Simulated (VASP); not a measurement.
A run of VASP 6.6.1 is set up as follows.

Contents of INCAR:

```
SYSTEM = Mg5Se2
ALGO     = Normal         ! electronic algorithm
EDIFF    = 1E-6           ! SCF threshold, eV
ENCUT    = 600            ! plane-wave cutoff, eV
GGA      = PE             ! functional
GGA_COMPAT= .False.      
ISIF     = 2              ! what is computed and relaxed
ISMEAR   = 0              ! smearing method
LASPH    = .True.         ! aspherical terms in the spheres
LCHARG   = .True.         ! write CHGCAR
LELF     = .True.         ! ELF
LREAL    = .False.        ! projectors in reciprocal space
LVHAR    = .True.       
LWAVE    = .False.        ! write WAVECAR
NBANDS   = 20             ! bands
NELM     = 120            ! most SCF steps
PREC     = Accurate       ! precision mode
SIGMA    = 0.2            ! smearing width, eV
```

KPOINTS

```
k-points
0
Gamma
  4 4 4
  0 0 0
```

File POSCAR:

```
Mg5Se2
1.0
    0.0000000000      4.7945011651      4.7945011651
    4.7945011651      0.0000000000      4.7945011651
    4.7945011651      4.7945011651      0.0000000000
Mg Se
5 2
Direct
    0.8544847113      0.8544847113      0.8544847113
    0.8544847113      0.8544847113      0.4365458662
    0.8544847113      0.4365458662      0.8544847113
    0.4365458662      0.8544847113      0.8544847113
    0.2500000000      0.2500000000      0.2500000000
    0.0000000000      0.0000000000      0.0000000000
    0.5000000000      0.5000000000      0.5000000000
```

Potentials or basis: VASP PAW PBE potentials, release 64 (Mg, Se).

Run with:

```console
$ cat potpaw_PBE.64/Mg/POTCAR potpaw_PBE.64/Se/POTCAR > POTCAR
$ mpirun -np 1 vasp_std > vasp.out
```

**Question.** Predict the pressure.

**Answer.** 0.4 GPa.

**Question.** Estimate the band gap on the k mesh.

**Answer.** Zero (bands 11 and 12 overlap by 0.98 eV).

Forces on the atoms (eV/Å):
```
Mg   0.013  0.013  0.013
Mg  -0.013 -0.013  0.013
Mg  -0.013  0.013 -0.013
Mg   0.013 -0.013 -0.013
Mg   0.000  0.000  0.000
Se   0.000  0.000  0.000
Se   0.000  0.000  0.000
```

Time and hardware: the PBE single point behind this (7 atoms in its input) took 67 s (wall time) on one MPI rank of Intel Xeon (Emerald Rapids). The host was shared, so the time is rough.
